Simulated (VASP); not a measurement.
Set up this calculation in VASP 6.6.1, as the native input.

- Task: single point
- Functional: B3LYP
- Potentials or basis: VASP PAW PBE potentials, release 64 (In_d, As)
- Cutoff: 400 eV
- k mesh: 4 × 4 × 4
- Occupations: gaussian, width 0.01 eV
- Spin: no spin polarisation
- Dipole correction: no
- Grid for exact exchange (PRECFOCK): Normal
- Further INCAR settings: ALGO = Normal; EDIFF = 1e-06; NBANDS = 16
- Share of exact exchange: 0.2

The system is InAs.

```xyz
2
Lattice="4.2681 0.0000 0.0000 2.1340 3.6963 0.0000 2.1340 1.2321 3.4849" Properties=species:S:1:pos:R:3 pbc="T T T"
In    0.0000    0.0000    0.0000
As    2.1340    1.2321    0.8712
```

These files were run (other wordings do the same):

POSCAR

```
InAs
1.0
    4.2680970000      0.0000000000      0.0000000000
    2.1340485000      3.6962804278      0.0000000000
    2.1340485000      1.2320934759      3.4848866076
In As
1 1
Direct
    0.0000000000      0.0000000000      0.0000000000
    0.2500000000      0.2500000000      0.2500000000
```

INCAR.step1

```
SYSTEM = InAs
  PREC = Accurate
  ENCUT = 400
  EDIFF = 1E-5
  ISMEAR = 0
  SIGMA = 0.01
  LREAL = .False.
  LASPH = .True.
  NELM = 120
  ALGO = Normal
  ISIF = 2
  LWAVE = .True.
  LCHARG = .False.
  GGA = PE
  NBANDS = 16
  GGA_COMPAT = .False.
```

INCAR.step2

```
SYSTEM = InAs
  PREC = Accurate
  ENCUT = 400
  EDIFF = 1E-6
  ISMEAR = 0
  SIGMA = 0.01
  LREAL = .False.
  LASPH = .True.
  NELM = 120
  ALGO = Normal
  ISIF = 2
  LWAVE = .False.
  LCHARG = .False.
  GGA = B3
  LHFCALC = .True.
  AEXX = 0.2
  AGGAX = 0.72
  AGGAC = 0.81
  ALDAC = 0.19
  PRECFOCK = Normal
  ISTART = 1
  NBANDS = 16
  GGA_COMPAT = .False.
```

KPOINTS

```
regular mesh
0
Gamma
  4 4 4
  0 0 0
```

Potentials or basis: VASP PAW PBE potentials, release 64 (In_d, As).

Run with:

```sh
$ cat potpaw_PBE.64/In_d/POTCAR potpaw_PBE.64/As/POTCAR > POTCAR
$ cp INCAR.step1 INCAR
$ mpirun -np 1 vasp_std > vasp.out
$ cp INCAR.step2 INCAR
$ mpirun -np 1 vasp_std > vasp.out
```

Results of the run:

| Quantity | Value |
| --- | --- |
| Pressure | 5.1 GPa |
| Band gap on the k mesh | 0.88 eV |

Caveat: the k points lie up to 0.45 Å⁻¹ apart; the PAW data sets were made with another functional, which shifts forces and pressure a little; spin-orbit coupling is left out, which moves the levels of the heavy elements.

It took 5.5 min on 1 thread of Intel(R) Xeon(R) Processor (Emerald Rapids), with other jobs on the host, peak memory 0.16 GiB.
